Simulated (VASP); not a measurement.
# BaTiO3 (Pm-3m) in VASP: single point with PBEsol

Aim: the single point of BaTiO3 with PBEsol.

All numbers are computed with VASP 6.6.1; they aren't measurements. Logs are shortened: lines on timing, memory, paths and dates and some standing lists are left out, and cuts for length are marked.

## Step 1: The cell of the first run

It takes space group Pm-3m (No. 221, cubic). The conventional cell has a = 3.957 Å, b = 3.957 Å, c = 3.957 Å, α = 90.00°, β = 90.00°, γ = 90.00°. Ba (site symmetry m-3m) has 12 O at 2.80 Å and 8 Ti at 3.43 Å within 3.7 Å. Within 2.6 Å of Ti (site symmetry m-3m) lie 6 O at 1.98 Å. O (site symmetry 4/mmm) has 2 Ti at 1.98 Å within 2.6 Å.

## Step 2: Single point, PBEsol

INCAR

```
ALGO     = Normal         # electronic algorithm
EDIFF    = 1E-6           # SCF threshold, eV
ENCUT    = 600            # plane-wave cutoff, eV
GGA      = PS             # functional
GGA_COMPAT= F            
ISIF     = 2              # what is computed and relaxed
ISMEAR   = 0              # smearing method
LASPH    = T              # aspherical terms in the spheres
LCHARG   = F              # write CHGCAR
LREAL    = F              # projectors in reciprocal space
LWAVE    = F              # write WAVECAR
NBANDS   = 28             # bands
NELM     = 120            # most SCF steps
PREC     = Accurate       # precision mode
SIGMA    = 0.02           # smearing width, eV
```

KPOINTS

```
k-points
0
Gamma
  8 8 8
```

POSCAR

```
BaTiO3
1.0
    3.9568015222      0.0000000000      0.0000000000
    0.0000000000      3.9568015222      0.0000000000
    0.0000000000      0.0000000000      3.9568015222
Ba Ti O
1 1 3
Direct
    0.0000000000      0.0000000000      0.0000000000
    0.5000000000      0.5000000000      0.5000000000
    0.5000000000      0.5000000000      0.0000000000
    0.0000000000      0.5000000000      0.5000000000
    0.5000000000      0.0000000000      0.5000000000
```

Potentials or basis: VASP PAW PBE potentials, release 64 (Ba_sv, Ti_sv, O).

The run is started by

```sh
$ cat potpaw_PBE.64/Ba_sv/POTCAR potpaw_PBE.64/Ti_sv/POTCAR potpaw_PBE.64/O/POTCAR > POTCAR
$ mpirun -np 1 vasp_std > vasp.out
```

OUTCAR:

```text
EDIFF = 1E-6
   ENCUT = 600
   GGA = PS
   ISIF = 2
   ISMEAR = 0
   LASPH = T
   LREAL = F
   NELM = 120
   PREC = Accurate

 ion  position               nearest neighbor table
   1  0.000  0.000  0.000-   3 2.80   4 2.80   5 2.80   4 2.80   5 2.80   3 2.80   4 2.80   4 2.80
                             3 2.80   5 2.80   5 2.80   3 2.80   2 3.43   2 3.43   2 3.43   2 3.43
   2  0.500  0.500  0.500-   3 1.98   4 1.98   5 1.98   3 1.98   5 1.98   4 1.98   1 3.43   1 3.43
                             1 3.43   1 3.43   1 3.43   1 3.43   1 3.43   1 3.43
   3  0.500  0.500  0.000-   2 1.98   2 1.98   1 2.80   1 2.80   1 2.80   1 2.80
   4  0.000  0.500  0.500-   2 1.98   2 1.98   1 2.80   1 2.80   1 2.80   1 2.80
   5  0.500  0.000  0.500-   2 1.98   2 1.98   1 2.80   1 2.80   1 2.80   1 2.80

  LATTYP: Found a simple cubic cell.
 ALAT       =     3.9568015222

  Lattice vectors:

 A1 = (   3.9568015222,   0.0000000000,   0.0000000000)
 A2 = (   0.0000000000,   3.9568015222,   0.0000000000)
 A3 = (   0.0000000000,   0.0000000000,   3.9568015222)

Analysis of symmetry for initial positions (statically):
=====================================================================
 Subroutine PRICEL returns:
 Original cell was already a primitive cell.

 Routine SETGRP: Setting up the symmetry group for a
 simple cubic supercell.

 Subroutine GETGRP returns: Found 48 space group operations
 (whereof 48 operations were pure point group operations)
 out of a pool of 48 trial point group operations.

The static configuration has the point symmetry O_h .

Analysis of symmetry for dynamics (positions and initial velocities):
=====================================================================
 Subroutine PRICEL returns:
 Original cell was already a primitive cell.

 Routine SETGRP: Setting up the symmetry group for a
 simple cubic supercell.

 Subroutine GETGRP returns: Found 48 space group operations
 (whereof 48 operations were pure point group operations)
 out of a pool of 48 trial point group operations.

The dynamic configuration has the point symmetry O_h .

 Subroutine INISYM returns: Found 48 space group operations
 (whereof 48 operations are pure point group operations),
 and found     1 'primitive' translations

----------------------------------------------------------------------------------------

                                     Primitive cell

  volume of cell :      61.9488

  direct lattice vectors                    reciprocal lattice vectors
     3.956801522  0.000000000  0.000000000     0.252729381  0.000000000  0.000000000
     0.000000000  3.956801522  0.000000000     0.000000000  0.252729381  0.000000000
     0.000000000  0.000000000  3.956801522     0.000000000  0.000000000  0.252729381

  length of vectors
     3.956801522  3.956801522  3.956801522     0.252729381  0.252729381  0.252729381

  position of ions in fractional coordinates (direct lattice)
     0.000000000  0.000000000  0.000000000
     0.500000000  0.500000000  0.500000000
     0.500000000  0.500000000  0.000000000
     0.000000000  0.500000000  0.500000000
     0.500000000  0.000000000  0.500000000

  ion indices of the primitive-cell ions
   primitive index   ion index
                 1           1
                 2           2
                 3           3
                 4           4
                 5           5

----------------------------------------------------------------------------------------

 KPOINTS: k-points

Automatic generation of k-mesh.
 Grid dimensions read from file:
 generate k-points for:    8    8    8

 Generating k-lattice:

  Cartesian coordinates                     Fractional coordinates (reciprocal lattice)
     0.031591173  0.000000000  0.000000000     0.125000000  0.000000000  0.000000000
     0.000000000  0.031591173  0.000000000     0.000000000  0.125000000  0.000000000
     0.000000000  0.000000000  0.031591173     0.000000000  0.000000000  0.125000000

  Length of vectors
     0.031591173  0.031591173  0.031591173

  Shift w.r.t. Gamma in fractional coordinates (k-lattice)
     0.000000000  0.000000000  0.000000000

 Subroutine IBZKPT returns following result:
 ===========================================

 Found     35 irreducible k-points:

 Following reciprocal coordinates:
            Coordinates               Weight
  0.000000  0.000000  0.000000      1.000000
  0.125000  0.000000  0.000000      6.000000
  0.250000  0.000000  0.000000      6.000000
  0.375000  0.000000  0.000000      6.000000
  0.500000  0.000000  0.000000      3.000000
  0.125000  0.125000  0.000000     12.000000
[... 16 lines left out ...]
  0.375000  0.375000  0.125000     24.000000
  0.500000  0.375000  0.125000     24.000000
 [... further k-points ...]
   k-points           NKPTS =     35   k-points in BZ     NKDIM =     35   number of bands    NBANDS=     28
   number of dos      NEDOS =    301   number of ions     NIONS =      5
   total plane-waves  NPLWV =  32768
   dimension x,y,z NGX =    32 NGY =   32 NGZ =   32
   dimension x,y,z NGXF=    64 NGYF=   64 NGZF=   64
   ions per type =               1   1   3
   NGX,Y,Z   is equivalent  to a cutoff of  13.44, 13.44, 13.44 a.u.
   NGXF,Y,Z  is equivalent  to a cutoff of  26.89, 26.89, 26.89 a.u.
 SYSTEM =  unknown system
   PREC   = accura    normal or accurate (medium, high low for compatibility)
   ISTART =      0    job   : 0-new  1-cont  2-samecut
   ICHARG =      2    charge: 1-file 2-atom 10-const
   ISPIN  =      1    spin polarized calculation?
   LNONCOLLINEAR =      F non collinear calculations
   LSORBIT =      F    spin-orbit coupling
   LASPH  =      T    aspherical Exc in radial PAW
   ENCUT  =  600.0 eV  44.10 Ry    6.64 a.u.   7.90  7.90  7.90*2*pi/ulx,y,z
   NELM   =    120;   NELMIN=  2; NELMDL= -5     # of ELM steps
   EDIFF  = 0.1E-05   stopping-criterion for ELM
   LREAL  =      F    real-space projection
   EDIFFG = 0.1E-04   stopping-criterion for IOM
   NSW    =      0    number of steps for IOM
   IBRION =     -1    ionic relax: 0-MD 1-quasi-New 2-CG
   NFREE  =      0    steps in history (QN), initial steepest desc. (CG)
   ISIF   =      2    stress and relaxation
   ISYM   =      2    0-nonsym 1-usesym 2-fastsym
   POTIM  = 0.5000    time-step for ionic-motion
   TEBEG  =    0.0;   TEEND  =   0.0 temperature during run
   PSTRESS=    0.0 pullay stress
   NELECT =      40.0000    total number of electrons
   NUPDOWN=      -1.0000    fix difference up-down
   EMIN   =  10.00;   EMAX   =-10.00  energy-range for DOS
   EFERMI =   0.00;   METHOD = LEGACY
   ISMEAR =     0;   SIGMA  =   0.02  broadening in eV -4-tet -1-fermi 0-gaus
   EFERMI_NEDOS =   21; number of points for ismear=-14 and -15
   IALGO  =     38    algorithm
   IMIX   =      4    mixing-type and parameters
     AMIX     =   0.40;   BMIX     =  1.00
     AMIX_MAG =   1.60;   BMIX_MAG =  1.00
  volume/ion in A,a.u.               =      12.39        83.61
  Fermi-wavevector in a.u.,A,eV,Ry     =   1.414981  2.673926 27.241188  2.002171
  Thomas-Fermi vector in A             =   2.536467
   LORBIT       =      0    0 simple, 1 ext, 2 COOP (PROOUT), +10 PAW based schemes
   GGA     = PS    functional components
   LHFCALC =     F    Hartree Fock is set to
   AEXX    =    0.0000 exact exchange contribution
   IVDW    =     0    specifies the selected vdW correction
   LEPSILON=     F    determine dielectric tensor
   LRPA    =     F    only Hartree local field effects (RPA)
 non-spin polarized calculation
 Gauss-broadening in eV      SIGMA  =   0.02
  energy-cutoff  :      600.00
  volume of cell :       61.95
 maximum number of plane-waves:      2103
 NGX is ok and might be reduce to    32
   NGX = 15   NGY = 15   NGZ = 15

 number of electron      39.9999977 magnetization

 Free energy of the ion-electron system (eV)
  ---------------------------------------------------
  ext. energy  EPLUGINS =         0.00000000
  ---------------------------------------------------
  free energy    TOTEN  =       -41.97053773 eV

  energy without entropy =      -41.97053773  energy(sigma->0) =      -41.97053773

 E-fermi :   4.0780     XC(G=0): -11.7000

 val. band max:        3.9605990833   @ k =   0.5000   0.5000   0.5000
 cond. band min:       5.7218681048   @ k =   0.0000   0.0000   0.0000
 fundamental gap:      1.7612690215
 Fermi energy:         4.0779643276

 k-point     1 :       0.0000    0.0000    0.0000
  band No.  band energies     occupation
      1     -52.2666      2.00000
      2     -28.6113      2.00000
      3     -28.6113      2.00000
      4     -28.6113      2.00000
      5     -20.7253      2.00000
      6     -12.9318      2.00000
[... 20 lines left out ...]
     27       8.9128      0.00000
     28      11.5332      0.00000

 k-point     2 :       0.1250    0.0000    0.0000
  band No.  band energies     occupation
      1     -52.2664      2.00000
      2     -28.6208      2.00000
      3     -28.6109      2.00000
      4     -28.6109      2.00000
      5     -20.7041      2.00000
      6     -12.9468      2.00000
[... 20 lines left out ...]
     27       9.2408      0.00000
     28      11.9208      0.00000

 k-point     3 :       0.2500    0.0000    0.0000
  band No.  band energies     occupation
      1     -52.2659      2.00000
      2     -28.6435      2.00000
      3     -28.6100      2.00000
      4     -28.6100      2.00000
      5     -20.6521      2.00000
      6     -13.0401      2.00000
[... 20 lines left out ...]
     27      10.1075      0.00000
     28      12.4466      0.00000

 k-point     4 :       0.3750    0.0000    0.0000
  band No.  band energies     occupation
      1     -52.2655      2.00000
      2     -28.6660      2.00000
      3     -28.6091      2.00000
      4     -28.6091      2.00000
      5     -20.5988      2.00000
      6     -13.1773      2.00000
[... 20 lines left out ...]
     27      11.1433      0.00000
     28      12.2992      0.00000

 k-point     5 :       0.5000    0.0000    0.0000
  band No.  band energies     occupation
      1     -52.2653      2.00000
      2     -28.6753      2.00000
      3     -28.6088      2.00000
      4     -28.6088      2.00000
      5     -20.5763      2.00000
      6     -13.2400      2.00000
[... 20 lines left out ...]
     27      11.6548      0.00000
     28      12.2372      0.00000

 k-point     6 :       0.1250    0.1250    0.0000
  band No.  band energies     occupation
      1     -52.2662      2.00000
      2     -28.6206      2.00000
      3     -28.6200      2.00000
      4     -28.6106      2.00000
      5     -20.6840      2.00000
      6     -12.9441      2.00000
[... 463 lines left out ...]
      5     -20.5361      2.00000
      6     -12.8558      2.00000
[... 20 lines left out ...]
     27      12.1581      0.00000
     28      12.6957      0.00000

 k-point    22 :       0.5000    0.2500    0.1250
  band No.  band energies     occupation
      1     -52.2645      2.00000
      2     -28.6725      2.00000
      3     -28.6395      2.00000
      4     -28.6166      2.00000
      5     -20.5187      2.00000
      6     -12.8695      2.00000
[... 20 lines left out ...]
     27      12.4451      0.00000
     28      12.6501      0.00000

 k-point    23 :       0.3750    0.3750    0.1250
  band No.  band energies     occupation
      1     -52.2642      2.00000
      2     -28.6622      2.00000
      3     -28.6616      2.00000
      4     -28.6161      2.00000
      5     -20.5012      2.00000
      6     -12.6876      2.00000
[... 20 lines left out ...]
     27      12.3797      0.00000
     28      13.0220      0.00000

 k-point    24 :       0.5000    0.3750    0.1250
  band No.  band energies     occupation
      1     -52.2640      2.00000
      2     -28.6709      2.00000
      3     -28.6613      2.00000
      4     -28.6158      2.00000
      5     -20.4866      2.00000
      6     -12.6292      2.00000
[... 20 lines left out ...]
     27      12.2785      0.00000
     28      13.1535      0.00000

 [... further k-points ...]

------------------------ aborting loop because EDIFF is reached ----------------------------------------

  FORCE on cell =-STRESS in cart. coord.  units (eV):
  Direction    XX          YY          ZZ          XY          YZ          ZX
  --------------------------------------------------------------------------------------
  -------------------------------------------------------------------------------------
  Total        1.4642147      1.4642147      1.4642147      0.0000000      0.0000000     -0.0000000
  in kB       37.8688879     37.8688879     37.8688879      0.0000000      0.0000000     -0.0000000
  external PRESSURE =      37.8688879 kB  Pullay stress =       0.0000000 kB

 VOLUME and BASIS-vectors are now :
 -----------------------------------------------------------------------------
  energy-cutoff  :      600.00
  volume of cell :       61.95
      direct lattice vectors                 reciprocal lattice vectors
     3.956801522  0.000000000  0.000000000     0.252729381  0.000000000  0.000000000
     0.000000000  3.956801522  0.000000000     0.000000000  0.252729381  0.000000000
     0.000000000  0.000000000  3.956801522     0.000000000  0.000000000  0.252729381

 POSITION                                       TOTAL-FORCE (eV/Angst)
 -----------------------------------------------------------------------------------
      0.00000      0.00000      0.00000         0.000000      0.000000      0.000000
      1.97840      1.97840      1.97840         0.000000      0.000000      0.000000
      1.97840      1.97840      0.00000         0.000000      0.000000      0.000000
      0.00000      1.97840      1.97840         0.000000      0.000000      0.000000
      1.97840      0.00000      1.97840         0.000000      0.000000      0.000000
 -----------------------------------------------------------------------------------
    total drift:                                0.000000     -0.000000     -0.000000

  FREE ENERGIE OF THE ION-ELECTRON SYSTEM (eV)
  ---------------------------------------------------
  free  energy   TOTEN  =       -41.9705377251 eV

  energy  without entropy=      -41.9705377251  energy(sigma->0) =      -41.97053773
```

Wall time 79 s (1 thread of Intel Xeon 8481C, shared host); peak memory 0.22 GiB.

Results:

| Item | Value |
| --- | --- |
| Free energy | -41.9705 eV |
| Pressure | 3.8 GPa |
| Band gap on the k mesh | 1.76 eV (least direct gap 1.87 eV) |

Caveat: the cell stands under pressure; the PAW data sets were made with another functional, which shifts forces and pressure a little; spin-orbit coupling is left out, which moves the levels of the heavy elements. A k mesh can miss the band edges.
